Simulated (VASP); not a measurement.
# Si3H2C2 in VASP: notebook

Runs on Si3H2C2. Level: LDA. Tasks: single point.

Program: VASP 6.6.1. These are calculated values, not measurements. Logs are shortened: lines on timing, memory, paths and dates and some standing lists are left out, and cuts for length are marked.

## 1. The cell of the first run

The cell holds a slab with vacuum, 28 atoms: a = 6.122 Å, b = 6.122 Å, c = 18.034 Å, α = 90.00°, β = 90.00°, γ = 90.00°.

## 2. Single point, LDA

INCAR reads:

```
PREC = Accurate
ENCUT = 520
EDIFF = 1E-7
ISMEAR = 0
SIGMA = 0.05
LREAL = Auto
LASPH = True
NELM = 60
ALGO = Normal
ISIF = 2
LWAVE = False
LCHARG = True
LDIPOL = True
IDIPOL = 3
DIPOL = 0.5 0.5 0.337
GGA = CA
LELF = True
LVHAR = True
LVACPOTAV = True
NBANDS = 64
```

KPOINTS reads:

```
regular mesh
0
Gamma
  4 4 1
```

POSCAR reads:

```
Si3H2C2
1.0
    6.1223116280      0.0000000000      0.0000000000
    0.0000000000      6.1223116280      0.0000000000
    0.0000000000      0.0000000000     18.0336064671
Si C H
12 8 8
Direct
    0.2500000000      0.2500000000      0.2691906584
    0.2500000000      0.7500000000      0.2691906584
    0.7500000000      0.2500000000      0.2691906584
    0.7500000000      0.7500000000      0.2691906584
    0.5000029455      0.5000008757      0.3907375630
    0.5000029455     -0.0000008757      0.3907375630
   -0.0000029612      0.5000008705      0.3907388062
   -0.0000029612     -0.0000008705      0.3907388062
    0.7500000468      0.7500000000      0.5120714920
    0.7500000258      0.2500000000      0.5120687047
    0.2499998925      0.7500000000      0.5120561097
    0.2499998941      0.2500000000      0.5120561097
    0.7500000000      0.5000000000      0.3292053881
    0.7500000000      0.0000000000      0.3292053881
    0.2500000000      0.5000000000      0.3292053881
    0.2500000000      0.0000000000      0.3292053881
   -0.0000066543      0.7500000000      0.4478909634
   -0.0000059853      0.2500000000      0.4478907375
    0.5000066069      0.7500000000      0.4478907211
    0.5000059323      0.2500000000      0.4478904944
    0.1018236707      0.2500000000      0.2043633518
    0.3981348503      0.2500000000      0.2043580857
    0.3981348503      0.7500000000      0.2043580857
    0.1018236707      0.7500000000      0.2043633518
    0.6018651497      0.2500000000      0.2043580857
    0.8981763293      0.2500000000      0.2043633518
    0.8981763293      0.7500000000      0.2043633518
    0.6018651497      0.7500000000      0.2043580857
```

Potentials or basis: VASP PAW LDA potentials, release 64 (Si, C, H).

Command:

```
cat potpaw_LDA.64/Si/POTCAR potpaw_LDA.64/C/POTCAR potpaw_LDA.64/H/POTCAR > POTCAR
mpirun -np 1 vasp_std > vasp.out
```

OUTCAR:

```text
PREC = Accurate
   ENCUT = 520
   EDIFF = 1E-7
   ISMEAR = 0
   LREAL = Auto
   LASPH = True
   NELM = 60
   ISIF = 2
   GGA = CA

 ion  position               nearest neighbor table
   1  0.250  0.250  0.269-  22 1.48  21 1.48  15 1.87  16 1.87   2 3.06   3 3.06   2 3.06   3 3.06
                             5 3.08   6 3.08   7 3.08   8 3.08
   2  0.250  0.750  0.269-  23 1.48  24 1.48  15 1.87  16 1.87   1 3.06   4 3.06   1 3.06   4 3.06
                             5 3.08   6 3.08   7 3.08   8 3.08
   3  0.750  0.250  0.269-  25 1.48  26 1.48  13 1.87  14 1.87   1 3.06   4 3.06   4 3.06   1 3.06
                             5 3.08   6 3.08   7 3.08   8 3.08
   4  0.750  0.750  0.269-  28 1.48  27 1.48  13 1.87  14 1.87   2 3.06   3 3.06   3 3.06   2 3.06
                             5 3.08   6 3.08   7 3.08   8 3.08
   5  0.500  0.500  0.391-  19 1.85  20 1.85  13 1.89  15 1.89   7 3.06   6 3.06   6 3.06   7 3.06
                            11 3.08  12 3.08  10 3.08   9 3.08   4 3.08   3 3.08   2 3.08   1 3.08
   6  0.500  1.000  0.391-  19 1.85  20 1.85  14 1.89  16 1.89   8 3.06   5 3.06   5 3.06   8 3.06
                            11 3.08  12 3.08  10 3.08   9 3.08   4 3.08   3 3.08   2 3.08   1 3.08
   7  1.000  0.500  0.391-  17 1.85  18 1.85  13 1.89  15 1.89   5 3.06   8 3.06   8 3.06   5 3.06
                            11 3.08  12 3.08  10 3.08   9 3.08   4 3.08   3 3.08   2 3.08   1 3.08
   8  1.000  1.000  0.391-  17 1.85  18 1.85  14 1.89  16 1.89   6 3.06   7 3.06   7 3.06   6 3.06
                            11 3.08  12 3.08  10 3.08   9 3.08   4 3.08   3 3.08   2 3.08   1 3.08
   9  0.750  0.750  0.512-  17 1.92  19 1.92  11 3.06  10 3.06  10 3.06  11 3.06   7 3.08   8 3.08
[... 9 lines left out ...]
  15  0.250  0.500  0.329-   1 1.87   2 1.87   5 1.89   7 1.89
  16  0.250  0.000  0.329-   1 1.87   2 1.87   6 1.89   8 1.89
  17  1.000  0.750  0.448-   7 1.85   8 1.85  11 1.92   9 1.92
  18  1.000  0.250  0.448-   7 1.85   8 1.85  12 1.92  10 1.92
  19  0.500  0.750  0.448-   5 1.85   6 1.85  11 1.92   9 1.92
  20  0.500  0.250  0.448-   5 1.85   6 1.85  12 1.92  10 1.92
  21  0.102  0.250  0.204-   1 1.48
  22  0.398  0.250  0.204-   1 1.48
  23  0.398  0.750  0.204-   2 1.48
  24  0.102  0.750  0.204-   2 1.48
  25  0.602  0.250  0.204-   3 1.48
  26  0.898  0.250  0.204-   3 1.48
  27  0.898  0.750  0.204-   4 1.48
  28  0.602  0.750  0.204-   4 1.48

  LATTYP: Found a simple tetragonal cell.
 ALAT       =     6.1223116280
 C/A-ratio  =     2.9455551372

  Lattice vectors:

 A1 = (   6.1223116280,   0.0000000000,   0.0000000000)
 A2 = (   0.0000000000,   6.1223116280,   0.0000000000)
 A3 = (   0.0000000000,   0.0000000000,  18.0336064671)

Analysis of symmetry for initial positions (statically):
=====================================================================
 Subroutine PRICEL returns following result:

  LATTYP: Found a simple orthorhombic cell.
 ALAT       =     3.0611558140
 B/A-ratio  =     2.0000000000
 C/A-ratio  =     5.8911102743

  Lattice vectors:

 A1 = (   0.0000000000,  -3.0611558140,   0.0000000000)
 A2 = (   6.1223116280,   0.0000000000,   0.0000000000)
 A3 = (   0.0000000000,   0.0000000000,  18.0336064671)

   2 primitive cells build up your supercell.

 Routine SETGRP: Setting up the symmetry group for a
 simple tetragonal supercell.

 Subroutine GETGRP returns: Found  2 space group operations
 (whereof  2 operations were pure point group operations)
 out of a pool of 16 trial point group operations.

The static configuration has the point symmetry C_1h.

Analysis of symmetry for dynamics (positions and initial velocities):
=====================================================================
 Subroutine PRICEL returns following result:

  LATTYP: Found a simple orthorhombic cell.
 ALAT       =     3.0611558140
 B/A-ratio  =     2.0000000000
 C/A-ratio  =     5.8911102743

  Lattice vectors:

 A1 = (   0.0000000000,  -3.0611558140,   0.0000000000)
 A2 = (   6.1223116280,   0.0000000000,   0.0000000000)
 A3 = (   0.0000000000,   0.0000000000,  18.0336064671)

   2 primitive cells build up your supercell.

 Routine SETGRP: Setting up the symmetry group for a
 simple tetragonal supercell.

 Subroutine GETGRP returns: Found  2 space group operations
 (whereof  2 operations were pure point group operations)
 out of a pool of 16 trial point group operations.

The dynamic configuration has the point symmetry C_1h.

 Subroutine INISYM returns: Found  2 space group operations
 (whereof  2 operations are pure point group operations),
 and found     2 'primitive' translations
[... 60 lines left out ...]
     0.000000000  0.040834249  0.000000000     0.000000000  0.250000000  0.000000000
     0.000000000  0.000000000  0.055452025     0.000000000  0.000000000  1.000000000

  Length of vectors
     0.040834249  0.040834249  0.055452025

  Shift w.r.t. Gamma in fractional coordinates (k-lattice)
     0.000000000  0.000000000  0.000000000

 Subroutine IBZKPT returns following result:
 ===========================================

 Found      9 irreducible k-points:

 Following reciprocal coordinates:
            Coordinates               Weight
  0.000000  0.000000  0.000000      1.000000
  0.250000  0.000000  0.000000      2.000000
  0.000000  0.250000  0.000000      2.000000
  0.500000  0.000000  0.000000      1.000000
  0.000000  0.500000  0.000000      1.000000
  0.250000  0.250000  0.000000      4.000000
  0.500000  0.250000  0.000000      2.000000
 -0.250000  0.500000  0.000000      2.000000
  0.500000  0.500000  0.000000      1.000000
   k-points           NKPTS =      9   k-points in BZ     NKDIM =      9   number of bands    NBANDS=     64
   number of dos      NEDOS =    301   number of ions     NIONS =     28
   total plane-waves  NPLWV = 322560
   dimension x,y,z NGX =    48 NGY =   48 NGZ =  140
   dimension x,y,z NGXF=    96 NGYF=   96 NGZF=  280
   ions per type =              12   8   8
   NGX,Y,Z   is equivalent  to a cutoff of  13.03, 13.03, 12.91 a.u.
   NGXF,Y,Z  is equivalent  to a cutoff of  26.07, 26.07, 25.81 a.u.
 SYSTEM =  unknown system
   PREC   = accura    normal or accurate (medium, high low for compatibility)
   ISTART =      0    job   : 0-new  1-cont  2-samecut
   ICHARG =      2    charge: 1-file 2-atom 10-const
   ISPIN  =      1    spin polarized calculation?
   LNONCOLLINEAR =      F non collinear calculations
   LSORBIT =      F    spin-orbit coupling
   LASPH  =      T    aspherical Exc in radial PAW
   ENCUT  =  520.0 eV  38.22 Ry    6.18 a.u.  11.38 11.38 33.53*2*pi/ulx,y,z
   NELM   =     60;   NELMIN=  2; NELMDL= -5     # of ELM steps
   EDIFF  = 0.1E-06   stopping-criterion for ELM
   LREAL  =      T    real-space projection
   EDIFFG = 0.1E-05   stopping-criterion for IOM
   NSW    =      0    number of steps for IOM
   IBRION =     -1    ionic relax: 0-MD 1-quasi-New 2-CG
   NFREE  =      0    steps in history (QN), initial steepest desc. (CG)
   ISIF   =      2    stress and relaxation
   ISYM   =      2    0-nonsym 1-usesym 2-fastsym
   POTIM  = 0.5000    time-step for ionic-motion
   TEBEG  =    0.0;   TEEND  =   0.0 temperature during run
   PSTRESS=    0.0 pullay stress
   NELECT =      88.0000    total number of electrons
   NUPDOWN=      -1.0000    fix difference up-down
   EMIN   =  10.00;   EMAX   =-10.00  energy-range for DOS
   EFERMI =   0.00;   METHOD = LEGACY
   ISMEAR =     0;   SIGMA  =   0.05  broadening in eV -4-tet -1-fermi 0-gaus
   EFERMI_NEDOS =   21; number of points for ismear=-14 and -15
   IALGO  =     38    algorithm
   IMIX   =      4    mixing-type and parameters
     AMIX     =   0.40;   BMIX     =  1.00
     AMIX_MAG =   1.60;   BMIX_MAG =  1.00
  volume/ion in A,a.u.               =      24.14       162.91
  Fermi-wavevector in a.u.,A,eV,Ry     =   0.829719  1.567942  9.366717  0.688434
  Thomas-Fermi vector in A             =   1.942314
   LORBIT       =      0    0 simple, 1 ext, 2 COOP (PROOUT), +10 PAW based schemes
   GGA     = CA    functional components
   LHFCALC =     F    Hartree Fock is set to
   AEXX    =    0.0000 exact exchange contribution
   IVDW    =     0    specifies the selected vdW correction
   LEPSILON=     F    determine dielectric tensor
   LRPA    =     F    only Hartree local field effects (RPA)
 non-spin polarized calculation
 Gauss-broadening in eV      SIGMA  =   0.05
  energy-cutoff  :      520.00
  volume of cell :      675.95
 maximum number of plane-waves:     18238
 NGX is ok and might be reduce to    48

 dipolmoment           0.000000      0.000000     -0.000670 electrons x Angstroem

 number of electron      88.0000002 magnetization

 dipolmoment           0.000000      0.000000      0.500777 electrons x Angstroem

 Free energy of the ion-electron system (eV)
  ---------------------------------------------------
  ext. energy  EPLUGINS =         0.00000000
  ---------------------------------------------------
  free energy    TOTEN  =      -169.95758182 eV

  energy without entropy =     -169.94923412  energy(sigma->0) =     -169.95340797

 E-fermi :   0.5569     XC(G=0):  -5.1997

 val. band max:        0.4927039782   @ k =   0.5000   0.0000   0.0000
 cond. band min:       0.5825226704   @ k =   0.0000   0.2500   0.0000
 fundamental gap:      0.0898186922
 Fermi energy:         0.5569320087

 k-point     1 :       0.0000    0.0000    0.0000
  band No.  band energies     occupation
      1     -15.6507      2.00000
      2     -13.5124      2.00000
      3     -13.1690      2.00000
      4     -13.1240      2.00000
      5     -12.6778      2.00000
      6     -12.4201      2.00000
[... 520 lines left out ...]
     55       3.6969      0.00000
     56       3.6970      0.00000
 [bands above 56 left out]

------------------------ aborting loop because EDIFF is reached ----------------------------------------

  FORCE on cell =-STRESS in cart. coord.  units (eV):
  Direction    XX          YY          ZZ          XY          YZ          ZX
  --------------------------------------------------------------------------------------
  -------------------------------------------------------------------------------------
  Total       34.8245226    -16.5765799     -5.0371938      0.0000000      0.0000000      0.0000110
  in kB       82.5433903    -39.2909078    -11.9394904      0.0000000      0.0000000      0.0000261
  external PRESSURE =      10.4376640 kB  Pullay stress =       0.0000000 kB

 VOLUME and BASIS-vectors are now :
 -----------------------------------------------------------------------------
  energy-cutoff  :      520.00
  volume of cell :      675.95
      direct lattice vectors                 reciprocal lattice vectors
     6.122311628  0.000000000  0.000000000     0.163336998  0.000000000  0.000000000
     0.000000000  6.122311628  0.000000000     0.000000000  0.163336998  0.000000000
     0.000000000  0.000000000 18.033606467     0.000000000  0.000000000  0.055452025

 POSITION                                       TOTAL-FORCE (eV/Angst)
 -----------------------------------------------------------------------------------
      1.53058      1.53058      4.85448         0.000901      0.000000      1.222910
      1.53058      4.59173      4.85448         0.000901      0.000000      1.222910
      4.59173      1.53058      4.85448        -0.000901      0.000000      1.222962
      4.59173      4.59173      4.85448        -0.000901      0.000000      1.222962
      3.06117      3.06116      7.04641        -0.000052      0.000000      0.001360
      3.06117      6.12231      7.04641        -0.000052      0.000000      0.001360
[... 20 lines left out ...]
      5.49892      4.59173      3.68541        -0.009282      0.000000     -0.000229
      3.68481      4.59173      3.68531         0.007721      0.000000     -0.000811
 -----------------------------------------------------------------------------------
    total drift:                               -0.000000     -0.000000     -0.127462

  FREE ENERGIE OF THE ION-ELECTRON SYSTEM (eV)
  ---------------------------------------------------
  free  energy   TOTEN  =      -169.9575818192 eV

  energy  without entropy=     -169.9492341153  energy(sigma->0) =     -169.95340797

 vacuum level on the upper side and lower side of the slab         6.219         3.802
```

It took 31 min on 1 thread of Intel Xeon 8259CL, shared host; peak memory 0.61 GiB.

What came out:

```yaml
Free_energy: -169.9576 eV
Largest_force: 1.249 eV/Å
Band_gap_on_the_k_mesh: zero (bands 44 and 45 overlap by 1.23 eV)
```

Forces on the atoms (eV/Å):
```
Si   0.001  0.000  1.223
Si   0.001  0.000  1.223
Si  -0.001  0.000  1.223
Si  -0.001  0.000  1.223
Si   0.000  0.000  0.001
Si   0.000  0.000  0.001
Si   0.000  0.000  0.001
Si   0.000  0.000  0.001
Si   0.000  0.000  0.017
Si   0.000  0.000  0.017
Si   0.000  0.000  0.019
Si   0.000  0.000  0.019
C    0.000  0.000 -1.249
C    0.000  0.000 -1.249
C    0.000  0.000 -1.249
C    0.000  0.000 -1.249
C    0.000  0.000  0.008
C    0.000  0.000  0.008
C    0.000  0.000  0.008
C    0.000  0.000  0.008
H    0.009  0.000  0.000
H   -0.008  0.000 -0.001
H   -0.008  0.000 -0.001
H    0.009  0.000  0.000
H    0.008  0.000 -0.001
H   -0.009  0.000  0.000
H   -0.009  0.000  0.000
H    0.008  0.000 -0.001
```

Levels at points of the mesh, in eV from the Fermi level:
```tsv
k point	band 40	band 41	band 42	band 43	band 44	band 45	band 46	band 47	band 48	band 49
(0.00, 0.00, 0.00)	-1.57	-1.41	-0.85	-0.13	-0.10	-0.07	0.87	1.02	1.07	1.35
(0.50, 0.00, 0.00)	-2.45	-1.23	-1.22	-0.99	-0.99	-0.06	-0.06	1.48	1.48	1.76
(0.00, 0.50, 0.00)	-1.39	-1.21	-1.21	0.86	0.86	0.97	0.97	1.26	1.26	1.42
(0.50, 0.50, 0.00)	-2.34	-1.15	-1.15	-1.15	-1.15	1.63	1.63	1.63	1.63	2.16
```

## 3. Single point, LDA

INCAR reads:

```
SYSTEM = Si3H2C2
PREC = Accurate
ENCUT = 520
EDIFF = 1E-6
ISMEAR = 0
SIGMA = 0.05
LREAL = Auto
LASPH = .True.
NELM = 60
ALGO = Normal
ISIF = 2
LWAVE = .False.
LCHARG = .True.
LDIPOL = .True.
IDIPOL = 3
DIPOL = 0.5 0.5 0.336
GGA = CA
LELF = .True.
LVHAR = .True.
LVACPOTAV = .True.
NBANDS = 64
```

KPOINTS reads:

```
regular mesh
0
Gamma
  4 4 1
  0 0 0
```

POSCAR reads:

```
Si3H2C2
1.0
    6.1223116280      0.0000000000      0.0000000000
    0.0000000000      6.1223116280      0.0000000000
    0.0000000000      0.0000000000     18.0336064671
Si C H
12 8 8
Direct
    0.2500000000      0.2500000000      0.2691906584
    0.2500000000      0.7500000000      0.2691906584
    0.7500000000      0.2500000000      0.2691906584
    0.7500000000      0.7500000000      0.2691906584
    0.5010799962      0.5025739594      0.3897228520
    0.5010799962     -0.0025739594      0.3897228520
   -0.0010802652      0.5025738552      0.3897227384
   -0.0010802652     -0.0025738552      0.3897227384
    0.7500007894      0.7500000000      0.5118805050
    0.7500008400      0.2500000000      0.5122912495
    0.2499989089      0.7500000000      0.5120561097
    0.2499992708      0.2500000000      0.5004111845
    0.7500000000      0.5000000000      0.3292053881
    0.7500000000      0.0000000000      0.3292053881
    0.2500000000      0.5000000000      0.3292053881
    0.2500000000      0.0000000000      0.3292053881
   -0.0003127465      0.7500000000      0.4476279452
   -0.0053621432      0.2500000000      0.4449464679
    0.5003121802      0.7500000000      0.4476285405
    0.5053615135      0.2500000000      0.4449469093
    0.1018236707      0.2500000000      0.2043633518
    0.3981348503      0.2500000000      0.2043580857
    0.3981348503      0.7500000000      0.2043580857
    0.1018236707      0.7500000000      0.2043633518
    0.6018651497      0.2500000000      0.2043580857
    0.8981763293      0.2500000000      0.2043633518
    0.8981763293      0.7500000000      0.2043633518
    0.6018651497      0.7500000000      0.2043580857
```

Potentials or basis: VASP PAW LDA potentials, release 64 (Si, C, H).

Command:

```
cat potpaw_LDA.64/Si/POTCAR potpaw_LDA.64/C/POTCAR potpaw_LDA.64/H/POTCAR > POTCAR
mpirun -np 1 vasp_std > vasp.out
```

It took 27 min on 1 thread of Intel Xeon 8259CL, shared host; peak memory 0.61 GiB.

The run converged. Its results:

```
Free energy            : -169.8002 eV
Largest force          : 1.619 eV/Å
Band gap on the k mesh : zero (bands 44 and 45 overlap by 1.23 eV)
```

Forces in eV/Å, atoms in the order of the input:
```
Si   0.001  0.000  1.174
Si   0.001  0.000  1.147
Si  -0.001  0.000  1.208
Si  -0.001  0.000  1.146
Si   0.003 -0.005  0.000
Si   0.003  0.005  0.000
Si  -0.003 -0.005 -0.001
Si  -0.003  0.005 -0.001
Si   0.000  0.000  0.014
Si   0.000  0.000  0.006
Si   0.000  0.000 -0.198
Si   0.000  0.000  1.463
C    0.000  0.142 -1.613
C    0.000 -0.142 -1.613
C    0.000  0.047 -1.365
C    0.000 -0.047 -1.365
C   -0.001  0.000  0.015
C   -0.001  0.000  0.003
C    0.001  0.000  0.015
C    0.001  0.000  0.003
H    0.010  0.000 -0.002
H   -0.008  0.000 -0.002
H    0.003  0.000 -0.007
H   -0.001  0.000 -0.007
H    0.007  0.000  0.002
H   -0.008  0.000  0.003
H   -0.004  0.000 -0.014
H    0.002  0.000 -0.014
```

Levels at points of the mesh, in eV from the Fermi level:
| k point | band 42 | band 43 | band 44 | band 45 | band 46 | band 47 |
| --- | --- | --- | --- | --- | --- | --- |
| (0.00, 0.00, 0.00) | -0.80 | -0.14 | -0.14 | 0.01 | 0.85 | 1.01 |
| (0.50, 0.00, 0.00) | -1.15 | -1.01 | -0.96 | -0.13 | 0.01 | 1.47 |
| (0.00, 0.50, 0.00) | -1.11 | 0.80 | 0.83 | 0.95 | 0.96 | 1.06 |
| (0.50, 0.50, 0.00) | -1.18 | -1.10 | -1.01 | 1.41 | 1.59 | 1.62 |

(Continued in part 2 of 3.)

The gap in the log of VASP goes by the Fermi energy; the results here count the filled bands.